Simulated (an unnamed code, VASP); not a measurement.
**Two plane-wave programs on C**

Contents of INCAR:

```
SYSTEM = C
PREC = Accurate ; ENCUT = 520
EDIFF = 1E-7 ; ISMEAR = 0
SIGMA = 0.05 ; LREAL = .False.
LASPH = .True. ; NELM = 100
ALGO = Normal ; ISIF = 2
LWAVE = .False. ; LCHARG = .False.
GGA = PS ; IVDW = 12
NBANDS = 31
```

KPOINTS

```
regular mesh
0
Gamma
  8 11 3
  0 0 0
```

The input POSCAR:

```
C
1.0
    0.0000000000      1.4191802056     -3.2829684911
   -2.4580922212      0.0000000000      0.0000000000
    2.0484101843     10.0648938487      2.3473647205
C
10
Direct
    0.2955315122      0.2937897979      0.8325477574
    0.7460190388      0.6533438971      0.0640126765
    0.8833971571      0.3134553723      0.2561464467
    0.0207752755      0.9735668475      0.4482802170
    0.1581533938      0.6336783227      0.6404139872
    0.7913590795      0.2067675781      0.1281210937
   -0.0712628021      0.8668790533      0.3202548640
    0.0661153162      0.5269905285      0.5123886342
    0.2034934346      1.1871020037      0.7045224044
    0.3408715529      0.8472134789      0.8966561747
```

Input for the unnamed code:

```yaml
crystal:
  lattice:
    - [0.0, 1.4191802056, -3.2829684911]
    - [-2.4580922212, 0.0, 0.0]
    - [2.0484101843, 10.0648938487, 2.3473647205]
  atoms:
    - { symbol: C, position: [0.2955315122, 0.2937897979, 0.8325477574] }
    - { symbol: C, position: [0.7460190388, 0.6533438971, 0.0640126765] }
    - { symbol: C, position: [0.8833971571, 0.3134553723, 0.2561464467] }
    - { symbol: C, position: [0.0207752755, 0.9735668475, 0.448280217] }
    - { symbol: C, position: [0.1581533938, 0.6336783227, 0.6404139872] }
    - { symbol: C, position: [0.7913590795, 0.2067675781, 0.1281210937] }
    - { symbol: C, position: [-0.0712628021, 0.8668790533, 0.320254864] }
    - { symbol: C, position: [0.0661153162, 0.5269905285, 0.5123886342] }
    - { symbol: C, position: [0.2034934346, 1.1871020037, 0.7045224044] }
    - { symbol: C, position: [0.3408715529, 0.8472134789, 0.8966561747] }
basis:
  ecutwfc: 520.0
kpoints:
  mp_grid: { grid: [8, 11, 3] }
hamiltonian:
  xc: pbesol
  pseudopotentials: { kind: paw, paw: { folder: soft_1 } }
  dispersion: d3bj
scf:
  occupations: { method: gaussian, width: 0.05 }
output:
  forces: true
  stress: true
  eigenvalues: true
```

Alike in both runs: task single point; functional PBEsol; dispersion D3(BJ); k mesh 8 × 11 × 3; occupations gaussian, width 0.05 eV; no spin polarisation.

|  | VASP | unnamed code |
| --- | --- | --- |
| version | VASP 6.6.1 | unnamed code |
| potentials or method | VASP PAW PBE potentials, release 64 (C) | scalar-relativistic, plane waves, PAW |
| plane-wave cutoff (eV) | 520 | 520 |
| valence electrons in the cell | 40 | 40 |

```csv
,VASP,unnamed code,unnamed code less VASP
gap on the k mesh at the Fermi level (eV),none,none,-
pressure (GPa),-3.5,-4.2,-0.68
"traceless stress, the component that is largest in VASP (GPa)",-5.82,-5.79,+0.022
rms of the force components (eV/Å),0.692,0.692,-0.0006
```

VASP's potentials were made for PBE, not for PBEsol, and the unnamed code warns of the same on its side. Atom by atom the forces differ by 0.017 eV/Å (rms over components). A gap of «none» marks a metal or a gap that the smearing closes.

How long it took:

|  | unnamed code | VASP |
| --- | --- | --- |
| wall time | 36 s | not given |
| run on | 2 threads | 1 core |
| processor | Arm Neoverse N1 | Intel Xeon 6975P-C (Granite Rapids) |
| launch command | `dft run input.yaml --threads 2 --pin off --max-ram 4096MiB --backend cpu --events-out ev --progress --plain --runs-dir out` | `mpirun -np 1 vasp_std > vasp.out` |

Each run was timed once on a host shared with other jobs, which can slow it. A run may also have computed things that aren't shown. The unnamed code was a development build. These times show the scale of the cost.
